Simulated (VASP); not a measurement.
## CdSnO2: single point with PBE

Crystal: CdSnO2.

```
Cd Sn O
1.0
     3.02201    0.00000    0.00000
     0.00000    3.02201    0.00000
     0.00000    0.00000    6.13879
Cd Sn O
1 1 2
Cartesian
  0.0000 0.0000 0.0000
  0.0000 0.0000 3.0694
  1.5110 1.5110 1.4444
  1.5110 1.5110 4.6944
```

| Quantity | Value |
| --- | --- |
| Program | VASP 6.6.1 |
| Task | single point |
| Functional | PBE |
| Potentials or basis | VASP PAW PBE potentials, release 64 (Cd, Sn_d, O) |
| Cutoff | 600 eV |
| k mesh | 5 × 5 × 2 |
| Occupations | gaussian, width 0.15 eV |
| Spin | no spin polarisation |
| Dipole correction | no |
| Further INCAR settings | ALGO = Normal; EDIFF = 1e-06; NBANDS = 27 |

The pressure is 0.5 GPa and the largest force is 0.025 eV/Å. The band gap on the k mesh is zero (band 19 reaches 5.73 eV, above the bottom of band 20 at 4.89 eV).

Forces in eV/Å, atoms in the order of the input:
```
Cd   0.000  0.000  0.000
Sn   0.000  0.000  0.000
O    0.000  0.000  0.025
O    0.000  0.000 -0.025
```

Stress tensor (GPa, compression positive):
```
0.68 0.00 0.00
0.00 0.68 0.00
0.00 0.00 0.13
```

Levels at points of the mesh, in eV from the Fermi level:
```csv
k point,band 17,band 18,band 19,band 20,band 21,band 22
"(0.00, 0.00, 0.00)",-2.08,-1.24,-1.24,0.95,2.51,8.11
"(0.00, 0.00, 0.50)",-1.57,-1.57,-0.98,-0.94,5.69,5.99
```

Wall time 9.4 s on 1 thread of Intel(R) Xeon(R) Platinum 8559C (Emerald Rapids) (shared host), peak memory 0.18 GiB.

Caveat: the k points lie up to 0.51 Å⁻¹ apart; spin-orbit coupling is left out, which moves the levels of the heavy elements.
